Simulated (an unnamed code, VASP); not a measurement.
Cd: VASP beside the unnamed code

```
CELL_PARAMETERS angstrom
2.88186 0.00000 0.00000
-1.44093 2.49577 0.00000
0.00000 0.00000 5.63837
ATOMIC_POSITIONS crystal
Cd 0.33333 0.66667 0.25000
Cd 0.66667 0.33333 0.75000
```

Alike in both runs: functional LDA; k mesh 12 × 12 × 6; occupations fermi-dirac, width 0.1 eV; no spin polarisation.

The unnamed code relaxed the structure, and its values are those at the end. VASP's run is a single point on that final structure, the one shown.

|  | VASP | unnamed code |
| --- | --- | --- |
| version | VASP 6.6.1 | unnamed code |
| potentials or method | VASP PAW LDA potentials, release 64 (Cd) | plane waves (420 eV) with PAW, scalar-relativistic |
| plane-wave cutoff (eV) | 520 | 420 |
| valence electrons in the cell | 24 | 40 |

The unnamed code gave:

| Property | Result |
| --- | --- |
| pressure (GPa) | 0.0 |

Question: Which values does VASP return?

Answer: Pressure (GPa): 0.7.

The unnamed code warns that its potentials were made for another functional, while VASP's fit it. LDA's correlation is that of Perdew and Zunger in VASP and of Perdew and Wang (1992) in the unnamed code. VASP's potentials hold 24 valence electrons a cell and the unnamed code's 40, so a difference there can come from the potentials and not from the codes.
